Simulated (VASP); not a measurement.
# KBr (Fm-3m) in VASP: single point with r2SCAN

Aim: the single point of KBr with r2SCAN.

Program: VASP 6.6.1. These are calculated values, not measurements. Logs are shortened: lines on timing, memory, paths and dates and some standing lists are left out, and cuts for length are marked.

## (1) The cell of the first run

The structure is cubic, space group Fm-3m (No. 225). Conventional cell: a = 6.609 Å, b = 6.609 Å, c = 6.609 Å, α = 90.00°, β = 90.00°, γ = 90.00°. Within 4.3 Å of K (site symmetry m-3m) lie 6 Br at 3.30 Å. Within 4.3 Å of Br (site symmetry m-3m) lie 6 K at 3.30 Å.

## (2) Single point, r2SCAN

The input, POSCAR:

```
KBr
1.0
    0.0000000000      3.3044222896      3.3044222896
    3.3044222896      0.0000000000      3.3044222896
    3.3044222896      3.3044222896      0.0000000000
K Br
1 1
Direct
    0.0000000000      0.0000000000      0.0000000000
    0.5000000000      0.5000000000      0.5000000000
```

The input, INCAR.step1:

```
PREC     = Accurate       # precision mode
ENCUT    = 550            # plane-wave cutoff, eV
ISMEAR   = 0              # smearing method
SIGMA    = 0.02           # smearing width, eV
LREAL    = F              # projectors in reciprocal space
LASPH    = T              # aspherical terms in the spheres
NELM     = 120            # most SCF steps
NBANDS   = 15             # bands
GGA      = PE             # functional
ALGO     = Normal         # electronic algorithm
EDIFF    = 1E-5           # SCF threshold, eV
LWAVE    = T              # write WAVECAR
LCHARG   = F              # write CHGCAR
GGA_COMPAT= F
```

The input, INCAR.step2:

```
PREC     = Accurate       # precision mode
ENCUT    = 550            # plane-wave cutoff, eV
EDIFF    = 1E-6           # SCF threshold, eV
ISMEAR   = 0              # smearing method
SIGMA    = 0.02           # smearing width, eV
LREAL    = F              # projectors in reciprocal space
LASPH    = T              # aspherical terms in the spheres
NELM     = 120            # most SCF steps
ALGO     = Normal         # electronic algorithm
ISIF     = 2              # what is computed and relaxed
LWAVE    = F              # write WAVECAR
LCHARG   = F              # write CHGCAR
METAGGA  = R2SCAN         # meta-GGA
LMIXTAU  = T            
NBANDS   = 15             # bands
ISTART   = 1            
GGA_COMPAT= F
```

The input, KPOINTS:

```
regular mesh
0
Gamma
  6 6 6
```

Potentials or basis: VASP PAW PBE potentials, release 64 (K_sv, Br).

Started as:

```
cat potpaw_PBE.64/K_sv/POTCAR potpaw_PBE.64/Br/POTCAR > POTCAR
cp INCAR.step1 INCAR
mpirun -np 1 vasp_std > vasp.out
cp INCAR.step2 INCAR
mpirun -np 1 vasp_std > vasp.out
```

OUTCAR:

```text
PREC = Accurate
   ENCUT = 550
   EDIFF = 1E-6
   ISMEAR = 0
   LREAL = F
   LASPH = T
   NELM = 120
   ISIF = 2
   METAGGA = R2SCAN
   ISTART = 1

 ion  position               nearest neighbor table
   1  0.000  0.000  0.000-
   2  0.500  0.500  0.500-

  LATTYP: Found a face centered cubic cell.
 ALAT       =     6.6088445792

  Lattice vectors:

 A1 = (   0.0000000000,   3.3044222896,   3.3044222896)
 A2 = (   3.3044222896,   0.0000000000,   3.3044222896)
 A3 = (   3.3044222896,   3.3044222896,   0.0000000000)

Analysis of symmetry for initial positions (statically):
=====================================================================
 Subroutine PRICEL returns:
 Original cell was already a primitive cell.

 Routine SETGRP: Setting up the symmetry group for a
 face centered cubic supercell.

 Subroutine GETGRP returns: Found 48 space group operations
 (whereof 48 operations were pure point group operations)
 out of a pool of 48 trial point group operations.

The static configuration has the point symmetry O_h .

Analysis of symmetry for dynamics (positions and initial velocities):
=====================================================================
 Subroutine PRICEL returns:
 Original cell was already a primitive cell.

 Routine SETGRP: Setting up the symmetry group for a
 face centered cubic supercell.

 Subroutine GETGRP returns: Found 48 space group operations
 (whereof 48 operations were pure point group operations)
 out of a pool of 48 trial point group operations.

The dynamic configuration has the point symmetry O_h .

 Subroutine INISYM returns: Found 48 space group operations
 (whereof 48 operations are pure point group operations),
 and found     1 'primitive' translations

----------------------------------------------------------------------------------------

                                     Primitive cell

  volume of cell :      72.1633

  direct lattice vectors                    reciprocal lattice vectors
     0.000000000  3.304422290  3.304422290    -0.151312380  0.151312380  0.151312380
     3.304422290  0.000000000  3.304422290     0.151312380 -0.151312380  0.151312380
     3.304422290  3.304422290  0.000000000     0.151312380  0.151312380 -0.151312380

  length of vectors
     4.673158818  4.673158818  4.673158818     0.262080729  0.262080729  0.262080729

  position of ions in fractional coordinates (direct lattice)
     0.000000000  0.000000000  0.000000000
     0.500000000  0.500000000  0.500000000

  ion indices of the primitive-cell ions
   primitive index   ion index
                 1           1
                 2           2

----------------------------------------------------------------------------------------

 KPOINTS: regular mesh

Automatic generation of k-mesh.
 Grid dimensions read from file:
 generate k-points for:    6    6    6

 Generating k-lattice:

  Cartesian coordinates                     Fractional coordinates (reciprocal lattice)
    -0.025218730  0.025218730  0.025218730     0.166666667  0.000000000  0.000000000
     0.025218730 -0.025218730  0.025218730     0.000000000  0.166666667  0.000000000
     0.025218730  0.025218730 -0.025218730     0.000000000  0.000000000  0.166666667

  Length of vectors
     0.043680122  0.043680122  0.043680122

  Shift w.r.t. Gamma in fractional coordinates (k-lattice)
     0.000000000  0.000000000  0.000000000

 Subroutine IBZKPT returns following result:
 ===========================================

 Found     16 irreducible k-points:

 Following reciprocal coordinates:
            Coordinates               Weight
  0.000000  0.000000  0.000000      1.000000
  0.166667  0.000000  0.000000      8.000000
  0.333333  0.000000  0.000000      8.000000
  0.500000  0.000000  0.000000      4.000000
  0.166667  0.166667  0.000000      6.000000
  0.333333  0.166667  0.000000     24.000000
[... 8 lines left out ...]
 -0.333333  0.333333  0.166667     24.000000
 -0.333333  0.500000  0.166667     12.000000
   k-points           NKPTS =     16   k-points in BZ     NKDIM =     16   number of bands    NBANDS=     15
   number of dos      NEDOS =    301   number of ions     NIONS =      2
   total plane-waves  NPLWV =  46656
   dimension x,y,z NGX =    36 NGY =   36 NGZ =   36
   dimension x,y,z NGXF=    72 NGYF=   72 NGZF=   72
   ions per type =               1   1
   NGX,Y,Z   is equivalent  to a cutoff of  12.81, 12.81, 12.81 a.u.
   NGXF,Y,Z  is equivalent  to a cutoff of  25.61, 25.61, 25.61 a.u.
 SYSTEM =  unknown system
   PREC   = accura    normal or accurate (medium, high low for compatibility)
   ISTART =      1    job   : 0-new  1-cont  2-samecut
   ICHARG =      0    charge: 1-file 2-atom 10-const
   ISPIN  =      1    spin polarized calculation?
   LNONCOLLINEAR =      F non collinear calculations
   LSORBIT =      F    spin-orbit coupling
   LASPH  =      T    aspherical Exc in radial PAW
   ENCUT  =  550.0 eV  40.42 Ry    6.36 a.u.   8.94  8.94  8.94*2*pi/ulx,y,z
   NELM   =    120;   NELMIN=  2; NELMDL=  0     # of ELM steps
   EDIFF  = 0.1E-05   stopping-criterion for ELM
   LREAL  =      F    real-space projection
   EDIFFG = 0.1E-04   stopping-criterion for IOM
   NSW    =      0    number of steps for IOM
   IBRION =     -1    ionic relax: 0-MD 1-quasi-New 2-CG
   NFREE  =      0    steps in history (QN), initial steepest desc. (CG)
   ISIF   =      2    stress and relaxation
   ISYM   =      2    0-nonsym 1-usesym 2-fastsym
   POTIM  = 0.5000    time-step for ionic-motion
   TEBEG  =    0.0;   TEEND  =   0.0 temperature during run
   PSTRESS=    0.0 pullay stress
   NELECT =      16.0000    total number of electrons
   NUPDOWN=      -1.0000    fix difference up-down
   EMIN   =  10.00;   EMAX   =-10.00  energy-range for DOS
   EFERMI =   0.00;   METHOD = LEGACY
   ISMEAR =     0;   SIGMA  =   0.02  broadening in eV -4-tet -1-fermi 0-gaus
   EFERMI_NEDOS =   21; number of points for ismear=-14 and -15
   IALGO  =     38    algorithm
   IMIX   =      4    mixing-type and parameters
     AMIX     =   0.40;   BMIX     =  1.00
     AMIX_MAG =   1.60;   BMIX_MAG =  1.00
  volume/ion in A,a.u.               =      36.08       243.49
  Fermi-wavevector in a.u.,A,eV,Ry     =   0.990853  1.872441 13.358063  0.981790
  Thomas-Fermi vector in A             =   2.122553
   LORBIT       =      0    0 simple, 1 ext, 2 COOP (PROOUT), +10 PAW based schemes
   METAGGA = R2SCAN    functional components
   LHFCALC =     F    Hartree Fock is set to
   AEXX    =    0.0000 exact exchange contribution
   IVDW    =     0    specifies the selected vdW correction
   LEPSILON=     F    determine dielectric tensor
   LRPA    =     F    only Hartree local field effects (RPA)
 non-spin polarized calculation
 Gauss-broadening in eV      SIGMA  =   0.02
  energy-cutoff  :      550.00
  volume of cell :       72.16
 maximum number of plane-waves:      2126
   NGX = 17   NGY = 17   NGZ = 17

 number of electron      15.9999997 magnetization

 Free energy of the ion-electron system (eV)
  ---------------------------------------------------
  ext. energy  EPLUGINS =         0.00000000
  ---------------------------------------------------
  free energy    TOTEN  =       -23.24911831 eV

  energy without entropy =      -23.24911831  energy(sigma->0) =      -23.24911831

 E-fermi :  -2.0287     XC(G=0):  -7.7316

 val. band max:       -2.1644907611   @ k =   0.0000   0.0000   0.0000
 cond. band min:       2.9033395395   @ k =   0.0000   0.0000   0.0000
 fundamental gap:      5.0678303007
 Fermi energy:        -2.0287457566

 k-point     1 :       0.0000    0.0000    0.0000
  band No.  band energies     occupation
      1     -31.0556      2.00000
      2     -14.8876      2.00000
      3     -13.7615      2.00000
      4     -13.7615      2.00000
      5     -13.7615      2.00000
      6      -2.1645      2.00000
      7      -2.1645      2.00000
      8      -2.1645      2.00000
      9       2.9033      0.00000
     10       6.0710      0.00000
     11       6.0710      0.00000
     12       6.0710      0.00000
     13       7.0490      0.00000
     14       7.0490      0.00000
     15       9.8771      0.00000

 k-point     2 :       0.1667    0.0000    0.0000
  band No.  band energies     occupation
      1     -31.0542      2.00000
      2     -14.9355      2.00000
      3     -13.7627      2.00000
      4     -13.7627      2.00000
      5     -13.6946      2.00000
      6      -2.5155      2.00000
      7      -2.2505      2.00000
      8      -2.2504      2.00000
      9       3.5515      0.00000
     10       5.8884      0.00000
     11       6.4089      0.00000
     12       6.4089      0.00000
     13       7.4153      0.00000
     14       7.4153      0.00000
     15      10.8629      0.00000

 k-point     3 :       0.3333    0.0000    0.0000
  band No.  band energies     occupation
      1     -31.0516      2.00000
      2     -15.0187      2.00000
      3     -13.7650      2.00000
      4     -13.7650      2.00000
      5     -13.5725      2.00000
      6      -3.0816      2.00000
      7      -2.4127      2.00000
      8      -2.4127      2.00000
      9       4.6206      0.00000
     10       6.1459      0.00000
     11       7.3160      0.00000
     12       7.3160      0.00000
     13       8.3354      0.00000
     14       8.3355      0.00000
     15      10.2029      0.00000
[... 199 lines left out ...]
 k-point    15 :      -0.3333    0.3333    0.1667
  band No.  band energies     occupation
      1     -31.0490      2.00000
      2     -14.9289      2.00000
      3     -13.8080      2.00000
      4     -13.7954      2.00000
      5     -13.6364      2.00000
      6      -2.9810      2.00000
      7      -2.6920      2.00000
      8      -2.5553      2.00000
      9       5.5914      0.00000
     10       5.9780      0.00000
     11       7.2411      0.00000
     12       7.7944      0.00000
     13       8.9335      0.00000
     14       9.3193      0.00000
     15       9.7707      0.00000

 k-point    16 :      -0.3333    0.5000    0.1667
  band No.  band energies     occupation
      1     -31.0487      2.00000
      2     -14.8577      2.00000
      3     -13.8349      2.00000
      4     -13.8089      2.00000
      5     -13.6978      2.00000
      6      -2.8759      2.00000
      7      -2.6308      2.00000
      8      -2.6139      2.00000
      9       4.9497      0.00000
     10       6.5916      0.00000
     11       6.7054      0.00000
     12       7.9243      0.00000
     13       8.6830      0.00000
     14       9.4095      0.00000
     15       9.9323      0.00000

------------------------ aborting loop because EDIFF is reached ----------------------------------------

  FORCE on cell =-STRESS in cart. coord.  units (eV):
  Direction    XX          YY          ZZ          XY          YZ          ZX
  --------------------------------------------------------------------------------------
  -------------------------------------------------------------------------------------
  Total        0.0020178      0.0020178      0.0020178      0.0000000      0.0000000      0.0000000
  in kB        0.0447994      0.0447994      0.0447994      0.0000000      0.0000000      0.0000000
  external PRESSURE =       0.0447994 kB  Pullay stress =       0.0000000 kB

 VOLUME and BASIS-vectors are now :
 -----------------------------------------------------------------------------
  energy-cutoff  :      550.00
  volume of cell :       72.16
      direct lattice vectors                 reciprocal lattice vectors
     0.000000000  3.304422290  3.304422290    -0.151312380  0.151312380  0.151312380
     3.304422290  0.000000000  3.304422290     0.151312380 -0.151312380  0.151312380
     3.304422290  3.304422290  0.000000000     0.151312380  0.151312380 -0.151312380

 POSITION                                       TOTAL-FORCE (eV/Angst)
 -----------------------------------------------------------------------------------
      0.00000      0.00000      0.00000         0.000000      0.000000      0.000000
      3.30442      3.30442      3.30442        -0.000000     -0.000000     -0.000000
 -----------------------------------------------------------------------------------
    total drift:                                0.000000      0.000000      0.000000

  FREE ENERGIE OF THE ION-ELECTRON SYSTEM (eV)
  ---------------------------------------------------
  free  energy   TOTEN  =       -23.2491183058 eV

  energy  without entropy=      -23.2491183058  energy(sigma->0) =      -23.24911831
```

Wall time 1.7 min (1 thread of Intel Xeon 8481C, shared host); peak memory 0.22 GiB.

Results:

| Item | Value |
| --- | --- |
| Free energy | -23.2491 eV |
| Pressure | 0.0 GPa |
| Band gap on the k mesh | 5.07 eV |

Levels at points of the mesh, in eV from the valence-band top:
| k point | band 5 | band 6 | band 7 | band 8 | band 9 | band 10 | band 11 | band 12 |
| --- | --- | --- | --- | --- | --- | --- | --- | --- |
| (0.00, 0.00, 0.00) | -11.60 | 0.00 | 0.00 | 0.00 | 5.07 | 8.24 | 8.24 | 8.24 |
| (0.50, 0.00, 0.00) | -11.35 | -1.16 | -0.33 | -0.33 | 7.12 | 8.86 | 10.52 | 10.52 |
| (0.50, 0.50, 0.00) | -11.63 | -0.82 | -0.29 | -0.29 | 6.36 | 8.01 | 10.11 | 10.20 |

Caveat: the PAW data sets were made with another functional, which shifts forces and pressure a little.
